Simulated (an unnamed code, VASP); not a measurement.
**Two plane-wave programs on SiC**

INCAR

```
ALGO     = Normal         # electronic algorithm
EDIFF    = 1E-7           # SCF threshold, eV
EDIFFG   = -0.002         # ionic threshold
ENCUT    = 600            # plane-wave cutoff, eV
GGA      = PS             # functional
GGA_COMPAT= F            
IBRION   = 2              # ionic algorithm
ISIF     = 3              # what is computed and relaxed
ISMEAR   = 0              # smearing method
LASPH    = T              # aspherical terms in the spheres
LCHARG   = F              # write CHGCAR
LREAL    = F              # projectors in reciprocal space
LWAVE    = F              # write WAVECAR
NELM     = 120            # most SCF steps
NELMIN   = 4            
NSW      = 100            # ionic steps
PREC     = Accurate       # precision mode
SIGMA    = 0.02           # smearing width, eV
```

Contents of KPOINTS:

```
k-points
0
Gamma
  12 12 2
```

POSCAR

```
SiC
1.0
    3.0766210100      0.0000000000      0.0000000000
   -1.5383105100      2.6644319500      0.0000000000
    0.0000000000      0.0000000000     15.0980843200
Si C
6 6
Direct
    0.3333333300      0.6666666700      0.8329861500
    0.6666666700      0.3333333300      0.3329861500
    0.6666666700      0.3333333300      0.6665006000
    0.3333333300      0.6666666700      0.1665006000
    0.0000000000      0.0000000000      0.4997294200
    0.0000000000      0.0000000000      0.9997294200
    0.0000000000      0.0000000000      0.8743664100
    0.0000000000      0.0000000000      0.3743664100
    0.3333333300      0.6666666700      0.7079967800
    0.6666666700      0.3333333300      0.2079967800
    0.6666666700      0.3333333300      0.5415216400
    0.3333333300      0.6666666700      0.0415216400
```

Input for the unnamed code:

```yaml
crystal:
  lattice:
    - [3.07662101, 0.0, 0.0]
    - [-1.53831051, 2.66443195, 0.0]
    - [0.0, 0.0, 15.09808432]
  atoms:
    - { symbol: Si, position: [0.33333333, 0.66666667, 0.83298615] }
    - { symbol: Si, position: [0.66666667, 0.33333333, 0.33298615] }
    - { symbol: Si, position: [0.66666667, 0.33333333, 0.6665006] }
    - { symbol: Si, position: [0.33333333, 0.66666667, 0.1665006] }
    - { symbol: Si, position: [0.0, 0.0, 0.49972942] }
    - { symbol: Si, position: [0.0, 0.0, 0.99972942] }
    - { symbol: C, position: [0.0, 0.0, 0.87436641] }
    - { symbol: C, position: [0.0, 0.0, 0.37436641] }
    - { symbol: C, position: [0.33333333, 0.66666667, 0.70799678] }
    - { symbol: C, position: [0.66666667, 0.33333333, 0.20799678] }
    - { symbol: C, position: [0.66666667, 0.33333333, 0.54152164] }
    - { symbol: C, position: [0.33333333, 0.66666667, 0.04152164] }
basis:
  ecutwfc: 420
kpoints:
  mp_grid: { grid: [12, 12, 2] }
hamiltonian:
  xc: pbesol
  pseudopotentials: { kind: paw, paw: { folder: soft_1 } }
scf:
  occupations: { method: gaussian, width: 0.02 }
output:
  forces: true
  stress: true
  eigenvalues: true
relax:
  adjacent_minimum: "off"
  f_tol: 0.002
  max_steps: 80
  cell: { stress_tol: 0.02 }
```

Alike in both runs: task relaxation of cell and atoms; functional PBEsol; k mesh 12 × 12 × 2; occupations gaussian, width 0.02 eV; no spin polarisation.

|  | VASP | unnamed code |
| --- | --- | --- |
| version | VASP 6.6.1 | unnamed code |
| potentials or method | VASP PAW PBE potentials, release 64 (Si, C) | scalar-relativistic, plane waves, PAW |
| plane-wave cutoff (eV) | 600 | 420 |
| valence electrons in the cell | 48 | 48 |

The unnamed code gave:

- gap on the k mesh at the Fermi level, each at its own relaxed structure (eV): 1.92
- relaxed volume (Å³/atom): 10.34
- relaxed length of the cell vector where the two differ most in proportion (Å): 15.107

Estimate VASP's values.

gap on the k mesh at the Fermi level, each at its own relaxed structure (eV): 1.91; relaxed volume (Å³/atom): 10.34; relaxed length of the cell vector where the two differ most in proportion (Å): 15.112.

VASP's potentials were made for PBE, not for PBEsol, and the unnamed code warns of the same on its side.

Time and hardware:

- unnamed code: 18 s of wall time on 4 threads of an Intel Xeon at 2.3 GHz, started by `dft run input.yaml --threads 4 --pin off --max-ram 6144MiB --backend cpu --events-out ev --progress --plain --runs-dir out`.

Each run was timed once on a host shared with other jobs, which can slow it. The unnamed code's time covers its whole relaxation, of 5 steps. The unnamed code was a development build. These times show the scale of the cost.
